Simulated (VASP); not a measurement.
Crystal: La2Ta.

```xyz
3
Lattice="2.2825 1.3178 5.0500 -2.2825 1.3178 5.0500 0.0000 -2.6356 5.0500" Properties=species:S:1:pos:R:3 pbc="T T T"
La    0.0000    0.0000    4.0034
La    0.0000    0.0000   11.1466
Ta    0.0000    0.0000    0.0000
```

The cell was generated, and may not be a known phase.

| Property | Result |
| --- | --- |
| Program | VASP 6.6.1 |
| Task | relaxation of cell and atoms |
| Functional | PBE |
| Potentials or basis | VASP PAW PBE potentials, release 64 (La, Ta_pv) |
| Cutoff | 600 eV |
| k mesh | 5 × 5 × 5 |
| Occupations | gaussian, width 0.2 eV |
| Spin | no spin polarisation |

At the start: pressure 9.5 GPa; volume 30.38 Å³/atom.

Question: How do energy, volume and symmetry change on relaxing?

Answer: Over 9 steps the energy falls by 334.2 meV/atom and the volume is 31.96 Å³/atom (+5.2 %); space group R-3m (No. 166, to 0.1 Å) before, Fm-3m (No. 225, to 0.1 Å).

Step by step:
```
step  energy change (eV)  largest force (eV/Å)  pressure (GPa)  volume (Å³)
   1              0.0000                1.5223            9.49        91.14
   2             -0.4977                0.1655           -4.60       116.57
   3             -0.6297                0.4781           -1.45       107.18
   4             -0.7416                0.4513           -1.13       104.10
   5             -0.9645                0.2384            1.13        94.49
   6             -0.9628                0.1235            2.45        91.39
   7             -0.9702                0.1845            1.76        92.89
   8             -0.9972                0.0259           -0.34        97.19
   9             -1.0025                0.0303            0.19        95.88
```

Final structure:
```cif
data_structure
_symmetry_space_group_name_H-M 'P 1'
_symmetry_Int_Tables_number 1
_cell_length_a 5.1200
_cell_length_b 5.1200
_cell_length_c 5.1200
_cell_angle_alpha 60.454
_cell_angle_beta 60.454
_cell_angle_gamma 60.454
_cell_volume 95.88
loop_
_atom_site_label
_atom_site_type_symbol
_atom_site_fract_x
_atom_site_fract_y
_atom_site_fract_z
_atom_site_occupancy
La1 La 0.25102 0.25102 0.25102 1
La2 La 0.74898 0.74898 0.74898 1
Ta1 Ta 0.00000 0.00000 0.00000 1
```

The PBE cell relaxation behind this (3 atoms in its input) took 8.6 min on one MPI rank of Intel Xeon Platinum 8488C (Sapphire Rapids). Command: `mpirun -np 1 vasp_std > vasp.out`. The host was shared with other jobs, which can slow a run.
